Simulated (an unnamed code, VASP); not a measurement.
## One calculation of Br, two programs

```
Br
1.0
     3.36325   -2.32255    0.00000
     3.36325    2.32255    0.00000
     0.00000    0.00000    8.70230
Br
4
Direct
  0.36510 0.63490 0.39010
  0.13490 0.86510 0.89010
  0.63490 0.36510 0.60990
  0.86510 0.13490 0.10990
```

Alike in both runs: task relaxation of cell and atoms; functional PBE; k mesh 7 × 7 × 3; occupations fermi-dirac, width 0.05 eV; no spin polarisation.

```csv
,VASP,unnamed code
version,VASP 6.6.1,unnamed code
potentials or method,"VASP PAW PBE potentials, release 64 (Br)",unnamed-code PAW
plane-wave cutoff (eV),600,420
valence electrons in the cell,28,28
```

The unnamed code gave:

```
gap on the k mesh at the Fermi level, each at its own relaxed structure (eV) : 1.37
relaxed volume (Å³/atom)                                                     : 40.19
relaxed cell length with the largest relative difference (Å)                 : 4.819
```

Task: Estimate VASP's values.

Result: gap on the k mesh at the Fermi level, each at its own relaxed structure (eV): 1.36; relaxed volume (Å³/atom): 39.11; relaxed cell length with the largest relative difference (Å): 4.724.

Noted on VASP's run: the volume moved by over 15 %. Noted on the unnamed code's run: the volume moved by over 15 %; odd divisions of the mesh miss points on the zone boundary, where band edges often lie, so the gap on the mesh can be too wide; the plane-wave basis is chosen anew once the cell has moved, so the energies of steps on either side of that aren't comparable.

Run times:

|  | VASP | unnamed code |
| --- | --- | --- |
| wall time | not given | 48 s |
| run on | 1 core | 2 threads |
| processor | virtual AMD Turin | Arm Neoverse V1 |
| launch command | `mpirun -np 1 vasp_std > vasp.out` | `dft run input.yaml --threads 2 --pin off --max-ram 5632MiB --backend cpu --events-out ev --progress --plain --runs-dir out` |

Each run was timed once on a shared host, so it is rough. The unnamed code's time covers its whole relaxation, of 16 steps. The unnamed code was a development build.
